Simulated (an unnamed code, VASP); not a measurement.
Two plane-wave programs on Ge

File INCAR:

```
PREC = Accurate ; ENCUT = 600
EDIFF = 1E-7 ; ISMEAR = 0
SIGMA = 0.1 ; LREAL = F
LASPH = T ; NELM = 100
ALGO = Normal ; ISIF = 3
LWAVE = F ; LCHARG = F
GGA = PE ; IVDW = 12
IBRION = 2 ; NSW = 90
EDIFFG = -0.04
```

KPOINTS

```
regular mesh
0
Gamma
  6 6 4
```

POSCAR

```
Ge
1.0
    3.8707853500      0.0000000000      0.0000000000
   -1.9353926700      3.3521984400      0.0000000000
    0.0000000000      0.0000000000      4.5122813800
Ge
2
Direct
    0.6666666700      0.3333333300      0.1409798400
    0.3333333300      0.6666666700      0.8590201600
```

Input for the unnamed code:

```yaml
crystal:
  lattice:
    - [3.87078535, 0.0, 0.0]
    - [-1.93539267, 3.35219844, 0.0]
    - [0.0, 0.0, 4.51228138]
  atoms:
    - { symbol: Ge, position: [0.66666667, 0.33333333, 0.14097984] }
    - { symbol: Ge, position: [0.33333333, 0.66666667, 0.85902016] }
basis:
  ecutwfc: 420
kpoints:
  mp_grid: { grid: [6, 6, 4] }
hamiltonian:
  xc: pbe
  dispersion: d3bj
scf:
  occupations: { method: gaussian, width: 0.1 }
  lower_state_search: "off"
output:
  forces: true
  stress: true
  eigenvalues: true
relax:
  adjacent_minimum: "off"
  f_tol: 0.04
  max_steps: 70
  cell: { stress_tol: 0.4 }
```

Alike in both runs: task relaxation of cell and atoms; functional PBE; dispersion D3(BJ); k mesh 6 × 6 × 4; occupations gaussian, width 0.1 eV; no spin polarisation.

```csv
,VASP,unnamed code
version,VASP 6.6.1,unnamed code
potentials or method,"VASP PAW PBE potentials, release 64 (Ge_d), cutoff 600 eV","scalar-relativistic, plane waves, PAW"
valence electrons in the cell,28,28
```

|  | VASP | unnamed code | unnamed code less VASP |
| --- | --- | --- | --- |
| gap on the k mesh at the Fermi level, each at its own relaxed structure (eV) | none | none | - |
| relaxed volume (Å³/atom) | 21.47 | 23.83 | +2.360 |
| relaxed length of the cell vector where the two differ most in proportion (Å) | 3.160 | 3.303 | +0.1435 |

A gap of «none» marks a metal or a gap that the smearing closes. One of these differences is far larger than is usual between the two programs; its cause wasn't traced. The unnamed code's warnings: dispersion switch in reach, relaxed geometry near dispersion switch.

Noted on VASP's run: the volume moved by over 15 %.

Cost of the runs:

- unnamed code: 15 s of wall time on 1 thread of an Arm Neoverse V2, started by `dft run input.yaml --threads 1 --pin off --max-ram 2048MiB --backend cpu --events-out ev --progress --plain --runs-dir out`.

Each run was timed once on a host shared with other jobs, which can slow it. The unnamed code's time covers its whole relaxation, of 12 steps. The unnamed code was a development build.
